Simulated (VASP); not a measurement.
# H7C4N in VASP: single point with PBE+D3(BJ)

Aim: the single point of H7C4N with PBE+D3(BJ).

Everything below comes from runs of VASP 6.6.1. Logs are shortened: lines on timing, memory, paths and dates and some standing lists are left out, and cuts for length are marked.

## Step 1: The cell of the first run

The cell holds a disordered packing, 36 atoms: a = 7.974 Å, b = 7.974 Å, c = 7.974 Å, α = 90.00°, β = 90.00°, γ = 90.00°.

## Step 2: Single point, PBE+D3(BJ)

INCAR

```
PREC = Accurate
ENCUT = 520
EDIFF = 1E-6
ISMEAR = -1
SIGMA = 0.05
LREAL = Auto
LASPH = True
NELM = 120
ALGO = Normal
ISIF = 2
LWAVE = False
LCHARG = False
GGA = PE
IVDW = 12
NBANDS = 66
GGA_COMPAT = False
```

KPOINTS

```
Automatic mesh
0
Gamma
  1 1 1
```

POSCAR

```
H7C4N
1.0
    7.9738730000      0.0000000000      0.0000000000
    0.0000000000      7.9738730000      0.0000000000
    0.0000000000      0.0000000000      7.9738730000
C H N
12 21 3
Direct
    0.1774670853      0.6289290035      0.7848131015
    0.2520105349      0.7832329409      0.7820917138
    0.8725245561      0.7568843898      0.0657522386
    0.9640484618      0.8550675437      0.1595836804
    0.5736484642      0.1852550197      1.0697436490
    0.7105580939      0.2484614440      0.9991255191
    0.3286232424      0.1343638154      0.4527661777
    0.2554718391      0.1832359256      0.6135788719
    0.3953536757      0.6336820263      0.2003794141
    0.2426173580      0.5345708415      0.2148642197
    0.8709945594      1.0146763060      0.6508129738
    0.7447949071      0.9275793582      0.5692842111
    0.0523208734      0.6117855150      0.8427523237
    0.2271543577      0.5248892226      0.7059430217
    0.2195169148      0.8982962232      0.8413101137
    0.3686539778      0.8042265032      0.7177691443
    0.8484459183      0.6317883418      0.1173708184
    0.8008404448      0.8034740458     -0.0380618051
    1.0172346612      0.8003638884      0.2696305798
    0.9819820306      0.9946358564      0.1438071562
    0.5824772980      0.0800614708      1.1576432180
    0.4513365086      0.2207584696      1.0267407068
    0.8370963520      0.2104121799      1.0363972438
    0.7049146632      0.3515230303      0.9155776622
    0.2293364843      0.0886896493      0.3718519219
    0.3793890372      0.2444483377      0.3900739327
    0.4239846810      0.0349892706      0.4849713558
    0.5157092419      0.6011507833      0.2634604288
    0.4195828050      0.6646456496      0.0619648695
    0.3627973508      0.7508396484      0.2653541134
    0.9953005271      1.0067253391      0.5871425341
    0.8638963776      1.1516737224      0.6554782099
    0.8895551760      0.9660299330      0.7872836701
    0.1907228771      0.2067376794      0.7409573742
    0.1212710561      0.4603409159      0.2399210522
    0.6348859582      0.8484208364      0.5074071283
```

Potentials or basis: VASP PAW PBE potentials, release 64 (C, H, N).

Started as:

```console
cat potpaw_PBE.64/C/POTCAR potpaw_PBE.64/H/POTCAR potpaw_PBE.64/N/POTCAR > POTCAR
mpirun -np 1 vasp_gam > vasp.out
```

OUTCAR:

```text
PREC = Accurate
   ENCUT = 520
   EDIFF = 1E-6
   ISMEAR = -1
   LREAL = Auto
   LASPH = True
   NELM = 120
   ISIF = 2
   GGA = PE
   IVDW = 12
 IVDW          = 12

 ion  position               nearest neighbor table
   1  0.177  0.629  0.785-  13 1.11  14 1.11   2 1.37
   2  0.252  0.783  0.782-  15 1.06  16 1.08   1 1.37
   3  0.873  0.757  0.066-  18 1.07  17 1.10   4 1.31
   4  0.964  0.855  0.160-  19 1.07  20 1.13   3 1.31
   5  0.574  0.185  0.070-  22 1.07  21 1.10   6 1.33
   6  0.711  0.248  0.999-  24 1.06  23 1.09   5 1.33
   7  0.329  0.134  0.453-  25 1.08  26 1.09  27 1.13   8 1.46
   8  0.255  0.183  0.614-  34 1.15   7 1.46
   9  0.395  0.634  0.200-  30 1.10  28 1.11  29 1.15  10 1.46
  10  0.243  0.535  0.215-  35 1.15   9 1.46
  11  0.871  0.015  0.651-  32 1.09  31 1.12  33 1.16  12 1.38
  12  0.745  0.928  0.569-  36 1.19  11 1.38
  13  0.052  0.612  0.843-   1 1.11
  14  0.227  0.525  0.706-   1 1.11
  15  0.220  0.898  0.841-   2 1.06
  16  0.369  0.804  0.718-   2 1.08
  17  0.848  0.632  0.117-   3 1.10
  18  0.801  0.803  0.962-   3 1.07
[... 16 lines left out ...]
  35  0.121  0.460  0.240-  10 1.15
  36  0.635  0.848  0.507-  12 1.19

  LATTYP: Found a simple cubic cell.
 ALAT       =     7.9738730000

  Lattice vectors:

 A1 = (   7.9738730000,   0.0000000000,   0.0000000000)
 A2 = (   0.0000000000,   7.9738730000,   0.0000000000)
 A3 = (   0.0000000000,   0.0000000000,   7.9738730000)

Analysis of symmetry for initial positions (statically):
=====================================================================
 Subroutine PRICEL returns:
 Original cell was already a primitive cell.

 Routine SETGRP: Setting up the symmetry group for a
 simple cubic supercell.

 Subroutine GETGRP returns: Found  1 space group operations
 (whereof  1 operations were pure point group operations)
 out of a pool of 48 trial point group operations.

The static configuration has the point symmetry C_1 .

Analysis of symmetry for dynamics (positions and initial velocities):
=====================================================================
 Subroutine PRICEL returns:
 Original cell was already a primitive cell.

 Routine SETGRP: Setting up the symmetry group for a
 simple cubic supercell.

 Subroutine GETGRP returns: Found  1 space group operations
 (whereof  1 operations were pure point group operations)
 out of a pool of 48 trial point group operations.

The dynamic configuration has the point symmetry C_1 .

 Subroutine INISYM returns: Found  1 space group operations
 (whereof  1 operations are pure point group operations),
 and found     1 'primitive' translations

----------------------------------------------------------------------------------------

                                     Primitive cell

  volume of cell :     507.0000

  direct lattice vectors                    reciprocal lattice vectors
     7.973873000  0.000000000  0.000000000     0.125409572  0.000000000  0.000000000
     0.000000000  7.973873000  0.000000000     0.000000000  0.125409572  0.000000000
     0.000000000  0.000000000  7.973873000     0.000000000  0.000000000  0.125409572

  length of vectors
     7.973873000  7.973873000  7.973873000     0.125409572  0.125409572  0.125409572

  position of ions in fractional coordinates (direct lattice)
     0.177467085  0.628929003  0.784813101
     0.252010535  0.783232941  0.782091714
     0.872524556  0.756884390  0.065752239
     0.964048462  0.855067544  0.159583680
     0.573648464  0.185255020  0.069743649
     0.710558094  0.248461444  0.999125519
[... 28 lines left out ...]
     0.121271056  0.460340916  0.239921052
     0.634885958  0.848420836  0.507407128

  ion indices of the primitive-cell ions
   primitive index   ion index
                 1           1
                 2           2
                 3           3
                 4           4
                 5           5
                 6           6
[... 28 lines left out ...]
                35          35
                36          36

----------------------------------------------------------------------------------------

 KPOINTS: Automatic mesh

Automatic generation of k-mesh.
 Grid dimensions read from file:
 generate k-points for:    1    1    1

 Generating k-lattice:

  Cartesian coordinates                     Fractional coordinates (reciprocal lattice)
     0.125409572  0.000000000  0.000000000     1.000000000  0.000000000  0.000000000
     0.000000000  0.125409572  0.000000000     0.000000000  1.000000000  0.000000000
     0.000000000  0.000000000  0.125409572     0.000000000  0.000000000  1.000000000

  Length of vectors
     0.125409572  0.125409572  0.125409572

  Shift w.r.t. Gamma in fractional coordinates (k-lattice)
     0.000000000  0.000000000  0.000000000

 Subroutine IBZKPT returns following result:
 ===========================================

 Found      1 irreducible k-points:

 Following reciprocal coordinates:
            Coordinates               Weight
  0.000000  0.000000  0.000000      1.000000
   k-points           NKPTS =      1   k-points in BZ     NKDIM =      1   number of bands    NBANDS=     66
   number of dos      NEDOS =    301   number of ions     NIONS =     36
   total plane-waves  NPLWV = 216000
   dimension x,y,z NGX =    60 NGY =   60 NGZ =   60
   dimension x,y,z NGXF=   120 NGYF=  120 NGZF=  120
   ions per type =              12  21   3
   NGX,Y,Z   is equivalent  to a cutoff of  12.51, 12.51, 12.51 a.u.
   NGXF,Y,Z  is equivalent  to a cutoff of  25.02, 25.02, 25.02 a.u.
 SYSTEM =  unknown system
   PREC   = accura    normal or accurate (medium, high low for compatibility)
   ISTART =      0    job   : 0-new  1-cont  2-samecut
   ICHARG =      2    charge: 1-file 2-atom 10-const
   ISPIN  =      1    spin polarized calculation?
   LNONCOLLINEAR =      F non collinear calculations
   LSORBIT =      F    spin-orbit coupling
   LASPH  =      T    aspherical Exc in radial PAW
   ENCUT  =  520.0 eV  38.22 Ry    6.18 a.u.  14.83 14.83 14.83*2*pi/ulx,y,z
   NELM   =    120;   NELMIN=  2; NELMDL= -5     # of ELM steps
   EDIFF  = 0.1E-05   stopping-criterion for ELM
   LREAL  =      T    real-space projection
   EDIFFG = 0.1E-04   stopping-criterion for IOM
   NSW    =      0    number of steps for IOM
   IBRION =     -1    ionic relax: 0-MD 1-quasi-New 2-CG
   NFREE  =      0    steps in history (QN), initial steepest desc. (CG)
   ISIF   =      2    stress and relaxation
   ISYM   =      2    0-nonsym 1-usesym 2-fastsym
   POTIM  = 0.5000    time-step for ionic-motion
   TEBEG  =    0.0;   TEEND  =   0.0 temperature during run
   PSTRESS=    0.0 pullay stress
   NELECT =      84.0000    total number of electrons
   NUPDOWN=      -1.0000    fix difference up-down
   EMIN   =  10.00;   EMAX   =-10.00  energy-range for DOS
   EFERMI =   0.00;   METHOD = LEGACY
   ISMEAR =    -1;   SIGMA  =   0.05  broadening in eV -4-tet -1-fermi 0-gaus
   EFERMI_NEDOS =   21; number of points for ismear=-14 and -15
   IALGO  =     38    algorithm
   IMIX   =      4    mixing-type and parameters
     AMIX     =   0.40;   BMIX     =  1.00
     AMIX_MAG =   1.60;   BMIX_MAG =  1.00
  volume/ion in A,a.u.               =      14.08        95.04
  Fermi-wavevector in a.u.,A,eV,Ry     =   0.899150  1.699146 10.999902  0.808470
  Thomas-Fermi vector in A             =   2.021947
   LORBIT       =      0    0 simple, 1 ext, 2 COOP (PROOUT), +10 PAW based schemes
   GGA     = PE    functional components
   LHFCALC =     F    Hartree Fock is set to
   AEXX    =    0.0000 exact exchange contribution
   IVDW    =    12    specifies the selected vdW correction
   LEPSILON=     F    determine dielectric tensor
   LRPA    =     F    only Hartree local field effects (RPA)
 non-spin polarized calculation
  energy-cutoff  :      520.00
  volume of cell :      507.00
 maximum number of plane-waves:      6807
 NGX is ok and might be reduce to    60

 number of electron      84.0000000 magnetization

 Free energy of the ion-electron system (eV)
  ---------------------------------------------------
  ext. energy  EPLUGINS =         0.00000000
  ---------------------------------------------------
  free energy    TOTEN  =      -205.52664448 eV

  energy without entropy =     -205.52664448  energy(sigma->0) =     -205.52664448

 E-fermi :  -2.3752     XC(G=0):  -6.0054

 val. band max:       -3.6432908695   @ k =   0.0000   0.0000   0.0000
 cond. band min:       1.3731229609   @ k =   0.0000   0.0000   0.0000
 fundamental gap:      5.0164138304
 Fermi energy:        -2.3751725951

 k-point     1 :       0.0000    0.0000    0.0000
  band No.  band energies     occupation
      1     -20.0762      2.00000
      2     -19.8704      2.00000
      3     -19.8533      2.00000
      4     -16.5886      2.00000
      5     -16.3877      2.00000
      6     -16.2568      2.00000
[... 46 lines left out ...]
     53       3.2972      0.00000
     54       3.4909      0.00000
 [bands above 54 left out]

------------------------ aborting loop because EDIFF is reached ----------------------------------------

 Edisp (eV)   -1.47214

 E8    (eV) :    -0.3451

  FORCE on cell =-STRESS in cart. coord.  units (eV):
  Direction    XX          YY          ZZ          XY          YZ          ZX
  --------------------------------------------------------------------------------------
  -------------------------------------------------------------------------------------
  Total       1.78538    -1.08601    -0.37442    -0.62829     1.42087    -0.06188
  in kB       5.64199    -3.43192    -1.18321    -1.98548     4.49012    -0.19554
  external pressure =        0.34 kB  Pullay stress =        0.00 kB

 VOLUME and BASIS-vectors are now :
 -----------------------------------------------------------------------------
  energy-cutoff  :      520.00
  volume of cell :      507.00
      direct lattice vectors                 reciprocal lattice vectors
     7.973873000  0.000000000  0.000000000     0.125409572  0.000000000  0.000000000
     0.000000000  7.973873000  0.000000000     0.000000000  0.125409572  0.000000000
     0.000000000  0.000000000  7.973873000     0.000000000  0.000000000  0.125409572

 POSITION                                       TOTAL-FORCE (eV/Angst)
 -----------------------------------------------------------------------------------
      1.41510      5.01500      6.25800         0.052322      1.531351     -0.710719
      2.00950      6.24540      6.23630        -0.003119     -2.007966     -0.253323
      6.95740      6.03530      0.52430        -1.077952     -0.803399      0.215203
      7.68720      6.81820      1.27250         0.679500      2.289429      0.552726
      4.57420      1.47720      0.55613         0.382653     -0.845311     -0.052734
      5.66590      1.98120      7.96690         0.557023     -0.354585      0.995556
[... 28 lines left out ...]
      0.96700      3.67070      1.91310        -1.457375     -0.952613      0.148812
      5.06250      6.76520      4.04600         1.589897      1.161581      0.800249
 -----------------------------------------------------------------------------------
    total drift:                               -0.035607     -0.018499      0.009943

  FREE ENERGIE OF THE ION-ELECTRON SYSTEM (eV)
  ---------------------------------------------------
  free  energy   TOTEN  =      -206.9987840059 eV

  energy  without entropy=     -206.9987840058  energy(sigma->0) =     -206.99878401
```

Wall time 42 s (1 thread of Intel Xeon 8481C, shared host); peak memory 0.47 GiB.

Results:

* Free energy: -206.9988 eV
* Pressure: 0.0 GPa
* Largest force: 4.061 eV/Å
* Band gap on the k mesh: 5.02 eV
* Dispersion energy per atom: -0.041 eV

Forces in eV/Å, atoms in the order of the input:
```
C    0.052  1.531 -0.711
C   -0.003 -2.008 -0.253
C   -1.078 -0.803  0.215
C    0.679  2.289  0.553
C    0.383 -0.845 -0.053
C    0.557 -0.355  0.996
C    0.326 -0.143  1.205
C    0.469 -0.390 -1.512
C    0.120  1.146 -1.090
C    2.348  0.396  0.206
C    2.810  0.621  2.138
C   -3.116 -1.993 -1.675
H    0.631 -0.110 -0.010
H   -0.193  0.475  0.643
H   -1.046  0.493  0.809
H    0.644 -0.393 -0.544
H    0.094 -0.102 -0.647
H   -0.325 -0.020 -0.625
H    0.528 -0.134  0.775
H   -0.045 -1.134 -0.197
H   -0.044  0.130  0.018
H   -0.703  0.305 -0.013
H   -0.113 -0.022 -0.037
H   -0.101  0.823 -0.933
H   -0.260 -0.404 -0.240
H    0.443  0.074 -0.073
H   -0.405  0.576 -0.695
H   -0.759 -0.756 -0.239
H   -0.211 -0.306  1.314
H    0.055  0.342 -0.229
H   -0.460 -0.665  0.179
H   -0.783  0.150  0.141
H   -0.182  0.619 -1.675
N   -0.448  0.404  1.310
N   -1.457 -0.953  0.149
N    1.590  1.162  0.800
```

Levels at points of the mesh, in eV from the valence-band top:
| k point | band 39 | band 40 | band 41 | band 42 | band 43 | band 44 | band 45 | band 46 |
| --- | --- | --- | --- | --- | --- | --- | --- | --- |
| (0.00, 0.00, 0.00) | -1.46 | -0.44 | -0.33 | 0.00 | 5.02 | 5.14 | 5.25 | 5.37 |

Caveat: the k points lie up to 0.79 Å⁻¹ apart.
